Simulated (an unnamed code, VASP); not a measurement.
**Ba in VASP and in the unnamed code**

```xyz
2
Lattice="-3.6044 3.6044 1.9542 3.6044 -3.6044 1.9542 3.6044 3.6044 -1.9542" Properties=species:S:1:pos:R:3 pbc="T T T"
Ba    0.0000   -1.8022   -0.4885
Ba    0.0000    1.8022    0.4885
```

Change from the starting cell: volume scaled by 0.84, LAPW.

Alike in both runs: task single point; functional PBE; k mesh 10 × 10 × 10; occupations fermi-dirac, width 0.08 eV; no spin polarisation.

|  | VASP | unnamed code |
| --- | --- | --- |
| version | VASP 6.6.1 | unnamed code |
| potentials or method | VASP PAW PBE potentials, release 64 (Ba_sv), cutoff 520 eV | all-electron LAPW, scalar-relativistic |

The unnamed code gave:

```
pressure (GPa)                                                : 1.8
traceless stress, the component that is largest in VASP (GPa) : 0.07
```

Which values does VASP return?

Pressure (GPa): 2.0; traceless stress, the component that is largest in VASP (GPa): 0.04.

The unnamed code ran all-electron here, and VASP with PAW potentials.

Spin-orbit coupling is off throughout.

How long it took:

- unnamed code: 26 s of wall time on 1 thread of an Arm Neoverse V1, started by `dft run input.yaml --threads 1 --pin off --max-ram 2048MiB --backend cpu --events-out ev --progress --plain --runs-dir out`.

Each time is that of a single run on a shared host, so it is rough. A run may also have computed things that aren't shown. The unnamed code was a development build. These times show the scale of the cost.
